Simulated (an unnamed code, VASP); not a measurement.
**One calculation of MgO, two programs**

INCAR

```
ALGO = Normal ; DIPOL = 0.5 0.5 0.500
EDIFF = 1E-6 ; ENCUT = 520
GGA = CA ; GGA_COMPAT = F
IDIPOL = 3 ; ISIF = 2
ISMEAR = 0 ; LASPH = T
LCHARG = F ; LDIPOL = T
LREAL = F ; LWAVE = F
NBANDS = 11 ; NELM = 120
NELMDL = -8 ; PREC = Accurate
SIGMA = 0.02
```

The input KPOINTS:

```
k-points
0
Gamma
  9 9 1
```

Contents of POSCAR:

```
MgO
1.0
    3.2500000000      0.0000000000      0.0000000000
   -1.6250000000      2.8145825623      0.0000000000
    0.0000000000      0.0000000000     28.0000000000
Mg O
1 1
Direct
    0.3333333333      0.6666666667      0.5076607143
    0.6666666667      0.3333333333      0.4923392857
```

Input for the unnamed code:

```yaml
crystal:
  lattice:
    - [3.25, 0.0, 0.0]
    - [-1.625, 2.8145825623, 0.0]
    - [0.0, 0.0, 28.0]
  atoms:
    - { symbol: Mg, position: [0.3333333333, 0.6666666667, 0.5076607143] }
    - { symbol: O, position: [0.6666666667, 0.3333333333, 0.4923392857] }
  periodic: [true, true, false]
basis:
  ecutwfc: 420
kpoints:
  mp_grid: { grid: [9, 9, 1] }
hamiltonian:
  xc: lda
scf:
  occupations: { method: gaussian, width: 0.02 }
output:
  forces: true
  stress: true
  eigenvalues: true
  write_density: true
  write_potential: true
  elf: true
  volumetric_format: npy
```

Alike in both runs: task single point; functional LDA; k mesh 9 × 9 × 1; occupations gaussian, width 0.02 eV; no spin polarisation.

|  | VASP | unnamed code |
| --- | --- | --- |
| version | VASP 6.6.1 | unnamed code |
| potentials or method | VASP PAW LDA potentials, release 64 (Mg, O), cutoff 520 eV | scalar-relativistic, plane waves, PAW |
| valence electrons in the cell | 8 | 16 |

```csv
,VASP,unnamed code,unnamed code less VASP
gap on the k mesh at the Fermi level (eV),2.23,2.25,+0.018
least direct gap on the mesh (eV),2.28,2.30,+0.020
rms of the force components (eV/Å),1.287,1.268,-0.0183
```

LDA's correlation is that of Perdew and Zunger in VASP and of Perdew and Wang (1992) in the unnamed code. Atom by atom the forces differ by 0.018 eV/Å (rms over components). VASP's potentials hold 8 valence electrons a cell and the unnamed code's 16, so a difference there can come from the potentials and not from the codes. The unnamed code's warnings: xc potential rough in thin density.

Cost of the runs:

|  | unnamed code | VASP |
| --- | --- | --- |
| wall time | 0.89 s | not given |
| run on | 4 threads | 1 core |
| processor | Intel Xeon 6975P-C (Granite Rapids) | Intel Xeon Platinum 8559C (Emerald Rapids) |
| launch command | `dft run input.yaml --threads 4 --pin off --max-ram 12288MiB --backend cpu --events-out ev --progress --plain --runs-dir out` | `mpirun -np 1 vasp_std > vasp.out` |

Each time is that of a single run on a shared host, so it is rough. A time includes anything else that the run computed. The unnamed code was a development build. These times show the scale of the cost.
